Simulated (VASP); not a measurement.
# VSi26C27 (a cell with a defect) in VASP: electric field gradients with PBE

Aim: the electric field gradients of VSi26C27 (a cell with a defect) with PBE.

Program: VASP 6.6.1. These are calculated values, not measurements. Logs are shortened: lines on timing, memory, paths and dates and some standing lists are left out, and cuts for length are marked.

## (1) The cell of the first run

The cell holds a defect, 54 atoms: a = 9.236 Å, b = 9.236 Å, c = 9.236 Å, α = 60.00°, β = 60.00°, γ = 60.00°.

## (2) Electric field gradients, PBE

Contents of INCAR:

```
PREC     = Accurate       # precision mode
ENCUT    = 520            # plane-wave cutoff, eV
EDIFF    = 1E-8           # SCF threshold, eV
ISMEAR   = -1             # smearing method
SIGMA    = 0.01           # smearing width, eV
LREAL    = Auto         
LASPH    = True           # aspherical terms in the spheres
NELM     = 120            # most SCF steps
ALGO     = Normal         # electronic algorithm
ISIF     = 2              # what is computed and relaxed
LWAVE    = False          # write WAVECAR
LCHARG   = False          # write CHGCAR
GGA      = PE             # functional
LEFG     = True         
NELECT   = 224.0        
ISYM     = -1           
NBANDS   = 146            # bands
GGA_COMPAT= False        
KPAR     = 1
```

Contents of KPOINTS:

```
explicit points
14
Reciprocal
  0.16666667   0.16666667   0.16666667 2
  0.16666667   0.16666667   0.50000000 2
  0.16666667   0.16666667   0.83333333 2
  0.16666667   0.50000000   0.16666667 2
  0.16666667   0.50000000   0.50000000 2
  0.16666667   0.50000000   0.83333333 2
  0.16666667   0.83333333   0.16666667 2
  0.16666667   0.83333333   0.50000000 2
  0.16666667   0.83333333   0.83333333 2
  0.50000000   0.16666667   0.16666667 2
  0.50000000   0.16666667   0.50000000 2
  0.50000000   0.16666667   0.83333333 2
  0.50000000   0.50000000   0.16666667 2
  0.50000000   0.50000000   0.50000000 1
```

Contents of POSCAR:

```
VSi26C27
1.0
    0.0000000000      6.5309898714      6.5309898714
    6.5309898714      0.0000000000      6.5309898714
    6.5309898714      6.5309898714      0.0000000000
V Si C
1 26 27
Direct
    0.2500000000      0.2500000000      0.2500000000
    0.2500000000      0.2500000000      0.5833333333
    0.2500000000      0.2500000000      0.9166666667
    0.2500000000      0.5833333333      0.2500000000
    0.2500000000      0.5833333333      0.5833333333
    0.2500000000      0.5833333333      0.9166666667
    0.2500000000      0.9166666667      0.2500000000
    0.2500000000      0.9166666667      0.5833333333
    0.2500000000      0.9166666667      0.9166666667
    0.5833333333      0.2500000000      0.2500000000
    0.5833333333      0.2500000000      0.5833333333
    0.5833333333      0.2500000000      0.9166666667
    0.5833333333      0.5833333333      0.2500000000
    0.5833333333      0.5833333333      0.5833333333
    0.5833333333      0.5833333333      0.9166666667
    0.5833333333      0.9166666667      0.2500000000
    0.5833333333      0.9166666667      0.5833333333
    0.5833333333      0.9166666667      0.9166666667
    0.9166666667      0.2500000000      0.2500000000
    0.9166666667      0.2500000000      0.5833333333
    0.9166666667      0.2500000000      0.9166666667
    0.9166666667      0.5833333333      0.2500000000
    0.9166666667      0.5833333333      0.5833333333
    0.9166666667      0.5833333333      0.9166666667
    0.9166666667      0.9166666667      0.2500000000
    0.9166666667      0.9166666667      0.5833333333
    0.9166666667      0.9166666667      0.9166666667
    0.0000000000      0.0000000000      0.0000000000
    0.0000000000      0.0000000000      0.3333333333
    0.0000000000      0.0000000000      0.6666666667
    0.0000000000      0.3333333333      0.0000000000
    0.0000000000      0.3333333333      0.3333333333
    0.0000000000      0.3333333333      0.6666666667
    0.0000000000      0.6666666667      0.0000000000
    0.0000000000      0.6666666667      0.3333333333
    0.0000000000      0.6666666667      0.6666666667
    0.3333333333      0.0000000000      0.0000000000
    0.3333333333      0.0000000000      0.3333333333
    0.3333333333      0.0000000000      0.6666666667
    0.3333333333      0.3333333333      0.0000000000
    0.3333333333      0.3333333333      0.3333333333
    0.3333333333      0.3333333333      0.6666666667
    0.3333333333      0.6666666667      0.0000000000
    0.3333333333      0.6666666667      0.3333333333
    0.3333333333      0.6666666667      0.6666666667
    0.6666666667      0.0000000000      0.0000000000
    0.6666666667      0.0000000000      0.3333333333
    0.6666666667      0.0000000000      0.6666666667
    0.6666666667      0.3333333333      0.0000000000
    0.6666666667      0.3333333333      0.3333333333
    0.6666666667      0.3333333333      0.6666666667
    0.6666666667      0.6666666667      0.0000000000
    0.6666666667      0.6666666667      0.3333333333
    0.6666666667      0.6666666667      0.6666666667
```

Potentials or basis: VASP PAW PBE potentials, release 64 (V_sv, Si, C).

Started as:

```bash
$ cat potpaw_PBE.64/V_sv/POTCAR potpaw_PBE.64/Si/POTCAR potpaw_PBE.64/C/POTCAR > POTCAR
$ mpirun -np 8 vasp_std > vasp.out
```

OUTCAR:

```text
PREC = Accurate
   ENCUT = 520
   EDIFF = 1E-8
   ISMEAR = -1
   LREAL = Auto
   LASPH = True
   NELM = 120
   ISIF = 2
   GGA = PE
   NELECT = 224.0
   ISYM = -1

 ion  position               nearest neighbor table
   1  0.250  0.250  0.250-  41 1.89  38 1.89  40 1.89  32 1.89
   2  0.250  0.250  0.583-  42 1.89  39 1.89  41 1.89  33 1.89  11 3.08  17 3.08  20 3.08  23 3.08
                             4 3.08   5 3.08   8 3.08  10 3.08  21 3.08   9 3.08   3 3.08
   3  0.250  0.250  0.917-  40 1.89  37 1.89  31 1.89  42 1.89  18 3.08  19 3.08  21 3.08  24 3.08
                             6 3.08   7 3.08   9 3.08  12 3.08  11 3.08   5 3.08   2 3.08
   4  0.250  0.583  0.250-  44 1.89  41 1.89  43 1.89  35 1.89  13 3.08  15 3.08  22 3.08  23 3.08
                             2 3.08   5 3.08   6 3.08  10 3.08   9 3.08  25 3.08   7 3.08
   5  0.250  0.583  0.583-  36 1.89  42 1.89  44 1.89  45 1.89  14 3.08  23 3.08   2 3.08   4 3.08
                            11 3.08  13 3.08   3 3.08   7 3.08  24 3.08  26 3.08   6 3.08   8 3.08
   6  0.250  0.583  0.917-  43 1.89  40 1.89  34 1.89  45 1.89  22 3.08  24 3.08   3 3.08   4 3.08
                            12 3.08  15 3.08  14 3.08  27 3.08   8 3.08   9 3.08   5 3.08
   7  0.250  0.917  0.250-  38 1.89  37 1.89  29 1.89  44 1.89  18 3.08  19 3.08  25 3.08  26 3.08
                             3 3.08   8 3.08   9 3.08  16 3.08  13 3.08   5 3.08   4 3.08
   8  0.250  0.917  0.583-  39 1.89  38 1.89  30 1.89  45 1.89  20 3.08  26 3.08   2 3.08   7 3.08
                            16 3.08  17 3.08  14 3.08  27 3.08   5 3.08   9 3.08   6 3.08
   9  0.250  0.917  0.917-  37 1.89  28 1.89  39 1.89  43 1.89  25 3.08  27 3.08   3 3.08   7 3.08
                            18 3.08  21 3.08   4 3.08   2 3.08  15 3.08  17 3.08   6 3.08   8 3.08
[... 61 lines left out ...]
  53  0.667  0.667  0.333-  14 1.89  16 1.89  22 1.89  13 1.89
  54  0.667  0.667  0.667-  15 1.89  17 1.89  23 1.89  14 1.89

IMPORTANT INFORMATION: All symmetrisations will be switched off!
NOSYMM: (Re-)initialisation of all symmetry stuff for point group C_1.

----------------------------------------------------------------------------------------

                                     Primitive cell

  volume of cell :     557.1434

  direct lattice vectors                    reciprocal lattice vectors
     0.000000000  6.530989871  6.530989871    -0.076558073  0.076558073  0.076558073
     6.530989871  0.000000000  6.530989871     0.076558073 -0.076558073  0.076558073
     6.530989871  6.530989871  0.000000000     0.076558073  0.076558073 -0.076558073

  length of vectors
     9.236214452  9.236214452  9.236214452     0.132602472  0.132602472  0.132602472

  position of ions in fractional coordinates (direct lattice)
     0.250000000  0.250000000  0.250000000
     0.250000000  0.250000000  0.583333333
     0.250000000  0.250000000  0.916666667
     0.250000000  0.583333333  0.250000000
     0.250000000  0.583333333  0.583333333
     0.250000000  0.583333333  0.916666667
[... 46 lines left out ...]
     0.666666667  0.666666667  0.333333333
     0.666666667  0.666666667  0.666666667

  ion indices of the primitive-cell ions
   primitive index   ion index
                 1           1
                 2           2
                 3           3
                 4           4
                 5           5
                 6           6
[... 46 lines left out ...]
                53          53
                54          54

----------------------------------------------------------------------------------------

 KPOINTS: explicit points

Read explicit list of k-points.

 Found     14 k-points:

 Following reciprocal coordinates:
            Coordinates               Weight
  0.166667  0.166667  0.166667      0.074074
  0.166667  0.166667  0.500000      0.074074
  0.166667  0.166667  0.833333      0.074074
  0.166667  0.500000  0.166667      0.074074
  0.166667  0.500000  0.500000      0.074074
  0.166667  0.500000  0.833333      0.074074
[... 55 lines left out ...]
   LEPSILON=     F    determine dielectric tensor
   LRPA    =     F    only Hartree local field effects (RPA)
 non-spin polarized calculation
  energy-cutoff  :      520.00
  volume of cell :      557.14
 maximum number of plane-waves:     15012
 NGX is ok and might be reduce to    70

 number of electron     224.0000004 magnetization

 Free energy of the ion-electron system (eV)
  ---------------------------------------------------
  ext. energy  EPLUGINS =         0.00000000
  ---------------------------------------------------
  free energy    TOTEN  =      -416.98117890 eV

  energy without entropy =     -416.98117890  energy(sigma->0) =     -416.98117890

 E-fermi :   8.4312     XC(G=0): -11.3868

 val. band max:        8.0448113784   @ k =   0.1667   0.1667   0.1667
 cond. band min:       9.2066059499   @ k =   0.1667   0.8333   0.8333
 fundamental gap:      1.1617945715
 Fermi energy:         8.4312333810

 k-point     1 :       0.1667    0.1667    0.1667
  band No.  band energies     occupation
      1     -56.2275      2.00000
      2     -30.1420      2.00000
      3     -30.1420      2.00000
      4     -30.1418      2.00000
      5      -7.1405      2.00000
      6      -5.7548      2.00000
[... 1767 lines left out ...]
    123      11.7188      0.00000
    124      13.1102      0.00000
 [bands above 124 left out]

------------------------ aborting loop because EDIFF is reached ----------------------------------------

  FORCE on cell =-STRESS in cart. coord.  units (eV):
  Direction    XX          YY          ZZ          XY          YZ          ZX
  --------------------------------------------------------------------------------------
  -------------------------------------------------------------------------------------
  Total        4.9858951      4.9858903      4.9858966     -0.0184876     -0.0184874     -0.0184874
  in kB       14.3379378     14.3379241     14.3379420     -0.0531648     -0.0531642     -0.0531642
  external PRESSURE =      14.3379347 kB  Pullay stress =       0.0000000 kB

 VOLUME and BASIS-vectors are now :
 -----------------------------------------------------------------------------
  energy-cutoff  :      520.00
  volume of cell :      557.14
      direct lattice vectors                 reciprocal lattice vectors
     0.000000000  6.530989871  6.530989871    -0.076558073  0.076558073  0.076558073
     6.530989871  0.000000000  6.530989871     0.076558073 -0.076558073  0.076558073
     6.530989871  6.530989871  0.000000000     0.076558073  0.076558073 -0.076558073

 POSITION                                       TOTAL-FORCE (eV/Angst)
 -----------------------------------------------------------------------------------
      3.26549      3.26549      3.26549         0.000081      0.000081      0.000081
      5.44249      5.44249      3.26549         0.299529      0.299529     -0.645209
      7.61949      7.61949      3.26549        -0.300180     -0.300180     -0.645929
      5.44249      3.26549      5.44249         0.299529     -0.645209      0.299529
      7.61949      5.44249      5.44249         0.125162     -0.125986     -0.125986
      9.79648      7.61949      5.44249         0.645264     -0.300082      0.299466
[... 46 lines left out ...]
      6.53099      6.53099      8.70799         0.000129      0.000129     -0.182463
      8.70799      8.70799      8.70799        -0.051370     -0.051370     -0.051370
 -----------------------------------------------------------------------------------
    total drift:                                0.000001      0.000002      0.000002

  FREE ENERGIE OF THE ION-ELECTRON SYSTEM (eV)
  ---------------------------------------------------
  free  energy   TOTEN  =      -416.9811789010 eV

  energy  without entropy=     -416.9811789010  energy(sigma->0) =     -416.98117890

 Electric field gradients (V/A^2)
---------------------------------------------------------------------
 ion       V_xx      V_yy      V_zz      V_xy      V_xz      V_yz
---------------------------------------------------------------------
   1       0.000    -0.000    -0.000    -0.005    -0.005    -0.005
   2       0.684     0.684    -1.367     8.234    -5.651    -5.651
   3       0.687     0.687    -1.373     8.229     5.680     5.680
   4       0.684    -1.367     0.684    -5.651     8.234    -5.651
   5       0.006    -0.003    -0.003     0.938     0.938    -0.905
   6      -1.394     0.704     0.690    -5.646     5.682    -8.216
[... 46 lines left out ...]
  53       0.926     0.926    -1.852    -3.934     0.023     0.023
  54      -0.000    -0.000     0.000     0.043     0.043     0.043
---------------------------------------------------------------------

 Electric field gradients after diagonalization (V/A^2)
 (convention: |V_zz| > |V_xx| > |V_yy|)
----------------------------------------------------------------------
 ion       V_xx      V_yy      V_zz     asymmetry (V_yy - V_xx)/ V_zz
----------------------------------------------------------------------
   1       0.006     0.005    -0.011       0.026
   2      -7.550    -5.728    13.278       0.137
   3      -7.543    -5.767    13.310       0.133
   4      -7.550    -5.728    13.278       0.137
   5       0.952     0.902    -1.854       0.027
   6      -7.519    -5.765    13.283       0.132
[... 46 lines left out ...]
  53      -3.009    -1.851     4.860       0.238
  54      -0.043    -0.043     0.086       0.000
----------------------------------------------------------------------

           NMR quadrupolar parameters

 Cq : quadrupolar parameter    Cq=e*Q*V_zz/h
 eta: asymmetry parameters     (V_yy - V_xx)/ V_zz
 Q  : nuclear electric quadrupole moment in mb (millibarn)
----------------------------------------------------------------------
 ion       Cq(MHz)       eta       Q (mb)
----------------------------------------------------------------------
   1      -0.000       0.026       1.000
   2       0.032       0.137       1.000
   3       0.032       0.133       1.000
   4       0.032       0.137       1.000
   5      -0.004       0.027       1.000
   6       0.032       0.132       1.000
[... 46 lines left out ...]
  53       0.012       0.238       1.000
  54       0.000       0.000       1.000
----------------------------------------------------------------------
```

It took 13 min on 8 MPI ranks of Intel Xeon Platinum 8259CL at 2.50GHz (Skylake/Cascade Lake), shared host; peak memory 0.32 GiB.

Results:

- Free energy: -416.9812 eV
- Largest force: 0.773 eV/Å
- Largest electric field gradient by atom: V -0.0; Si +13.3, -1.9, -1.6, -1.8, -1.2, -1.5 (each value once); C +0.0, -1.6, -1.5, -6.7, +0.1, +4.9 (each value once) V/Å²

Forces in eV/Å, atoms in the order of the input:
```
V    0.000  0.000  0.000
Si   0.300  0.300 -0.645
Si  -0.300 -0.300 -0.646
Si   0.300 -0.645  0.300
Si   0.125 -0.126 -0.126
Si   0.645 -0.300  0.299
Si  -0.300 -0.646 -0.300
Si   0.645  0.299 -0.300
Si   0.069 -0.069 -0.069
Si  -0.645  0.300  0.300
Si  -0.126  0.125 -0.126
Si  -0.300  0.645  0.299
Si  -0.126 -0.126  0.125
Si   0.125  0.125  0.125
Si   0.000  0.000  0.145
Si  -0.300  0.299  0.645
Si   0.000  0.145  0.000
Si  -0.145  0.000  0.000
Si  -0.646 -0.300 -0.300
Si   0.299  0.645 -0.300
Si  -0.069  0.069 -0.069
Si   0.299 -0.300  0.645
Si   0.145  0.000  0.000
Si   0.000 -0.145  0.000
Si  -0.069 -0.069  0.069
Si   0.000  0.000 -0.145
Si   0.069  0.069  0.069
C    0.000  0.000  0.000
C    0.098  0.098  0.121
C   -0.097 -0.097  0.121
C    0.098  0.121  0.098
C    0.440 -0.439 -0.439
C   -0.121 -0.097  0.098
C   -0.097  0.121 -0.097
C   -0.121  0.098 -0.097
C   -0.051  0.052  0.052
C    0.121  0.098  0.098
C   -0.439  0.440 -0.439
C   -0.097 -0.121  0.098
C   -0.439 -0.439  0.440
C    0.438  0.438  0.438
C    0.000  0.000  0.183
C   -0.097  0.098 -0.121
C    0.000  0.183  0.000
C   -0.182  0.000  0.000
C    0.121 -0.097 -0.097
C    0.098 -0.121 -0.097
C    0.052 -0.051  0.052
C    0.098 -0.097 -0.121
C    0.183  0.000  0.000
C    0.000 -0.182  0.000
C    0.052  0.052 -0.051
C    0.000  0.000 -0.182
C   -0.051 -0.051 -0.051
```

Electric field gradients, principal values (V/Å²):
```
 atom   least  middle  greatest (by size)
  1 V   0.005   0.006              -0.011
 2 Si  -5.728  -7.550              13.278
 3 Si  -5.767  -7.543              13.310
 4 Si  -5.728  -7.550              13.278
 5 Si   0.902   0.952              -1.854
 6 Si  -5.765  -7.519              13.283
 7 Si  -5.767  -7.543              13.310
 8 Si  -5.765  -7.519              13.283
 9 Si   0.774   0.797              -1.571
10 Si  -5.728  -7.550              13.278
11 Si   0.902   0.952              -1.854
12 Si  -5.765  -7.519              13.283
13 Si   0.902   0.952              -1.854
14 Si   0.906   0.906              -1.812
15 Si   0.420   0.746              -1.166
16 Si  -5.765  -7.519              13.283
17 Si   0.420   0.746              -1.166
18 Si   0.419   0.775              -1.194
19 Si  -5.767  -7.543              13.310
20 Si  -5.765  -7.519              13.283
21 Si   0.774   0.797              -1.571
22 Si  -5.765  -7.519              13.283
23 Si   0.420   0.746              -1.166
24 Si   0.419   0.775              -1.194
25 Si   0.774   0.797              -1.571
26 Si   0.419   0.775              -1.194
27 Si   0.767   0.767              -1.534
 28 C  -0.014  -0.014               0.028
 29 C   0.526   1.042              -1.568
 30 C   0.495   1.038              -1.533
 31 C   0.526   1.042              -1.568
 32 C   3.334   3.351              -6.685
 33 C   0.495   1.078              -1.573
 34 C   0.495   1.038              -1.533
 35 C   0.495   1.078              -1.573
 36 C  -0.005  -0.044               0.050
 37 C   0.526   1.042              -1.568
 38 C   3.334   3.351              -6.685
 39 C   0.495   1.078              -1.573
 40 C   3.334   3.351              -6.685
 41 C   3.338   3.338              -6.676
 42 C  -1.840  -3.030               4.870
 43 C   0.495   1.078              -1.573
 44 C  -1.840  -3.030               4.870
 45 C  -1.851  -3.009               4.860
 46 C   0.495   1.038              -1.533
 47 C   0.495   1.078              -1.573
 48 C  -0.005  -0.044               0.050
 49 C   0.495   1.078              -1.573
 50 C  -1.840  -3.030               4.870
 51 C  -1.851  -3.009               4.860
 52 C  -0.005  -0.044               0.050
 53 C  -1.851  -3.009               4.860
 54 C  -0.043  -0.043               0.086
```

Caveat: the cell carries a net charge on a neutralising background, which shifts energy and pressure; the cell is charged against a uniform background, so pressure and absolute levels hang on convention; without QUAD_EFG the Cq values of the log hold for a quadrupole moment of 1 mb, not for the nuclei.
